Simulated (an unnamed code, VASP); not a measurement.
WS2: VASP beside the unnamed code

INCAR

```
SYSTEM = WS2
  PREC = Accurate
  ENCUT = 520
  EDIFF = 1E-7
  ISMEAR = 0
  SIGMA = 0.02
  LREAL = .FALSE.
  LASPH = .TRUE.
  NELM = 100
  ALGO = Normal
  ISIF = 2
  LWAVE = .FALSE.
  LCHARG = .FALSE.
  LDIPOL = .TRUE.
  IDIPOL = 3
  DIPOL = 0.5 0.5 0.500
  GGA = PE
  IVDW = 12
  NBANDS = 20
```

Contents of KPOINTS:

```
Automatic mesh
0
G
  12 12 1
  0 0 0
```

File POSCAR:

```
WS2
1.0
    3.1600000000      0.0000000000      0.0000000000
   -1.5800000000      2.7366402760      0.0000000000
    0.0000000000      0.0000000000     32.2910878415
S W
2 1
Direct
    0.3333333333      0.6666666667      0.4537394868
    0.3333333333      0.6666666667      0.5462727583
    0.6666666667      0.3333333333      0.5000061203
```

Input for the unnamed code:

```yaml
crystal:
  lattice:
    - [3.16, 0.0, 0.0]
    - [-1.58, 2.736640276, 0.0]
    - [0.0, 0.0, 32.2910878415]
  atoms:
    - { symbol: S, position: [0.3333333333, 0.6666666667, 0.4537394868] }
    - { symbol: W, position: [0.6666666667, 0.3333333333, 0.5000061203] }
    - { symbol: S, position: [0.3333333333, 0.6666666667, 0.5462727583] }
  periodic: [true, true, false]
basis:
  ecutwfc: 420
kpoints:
  mp_grid: { grid: [12, 12, 1] }
hamiltonian:
  xc: pbe
  pseudopotentials: { kind: paw, paw: { folder: soft_1 } }
  dispersion: d3bj
scf:
  occupations: { method: gaussian, width: 0.02 }
output:
  forces: true
  stress: true
  eigenvalues: true
```

Alike in both runs: task single point; functional PBE; dispersion D3(BJ); k mesh 12 × 12 × 1; occupations gaussian, width 0.02 eV; no spin polarisation.

```csv
,VASP,unnamed code
version,VASP 6.6.1,unnamed code
potentials or method,"VASP PAW PBE potentials, release 64 (S, W_sv)","scalar-relativistic, plane waves, PAW"
plane-wave cutoff (eV),520,420
valence electrons in the cell,26,26
```

The unnamed code gave:

| Item | Value |
| --- | --- |
| gap on the k mesh at the Fermi level (eV) | 1.41 |
| least direct gap on the mesh (eV) | 1.70 |
| rms of the force components (eV/Å) | 0.855 |

Estimate VASP's values.

gap on the k mesh at the Fermi level (eV): 1.43; least direct gap on the mesh (eV): 1.70; rms of the force components (eV/Å): 0.855.

Neither program's run includes spin-orbit coupling.

Time and hardware:

- unnamed code: 10 s of wall time on 1 thread of an Arm Neoverse V2, started by `dft run input.yaml --threads 1 --pin off --max-ram 3072MiB --backend cpu --events-out ev --progress --plain --runs-dir out`.

Each time is that of a single run on a shared host, so it is rough. A time includes anything else that the run computed. The unnamed code was a development build.
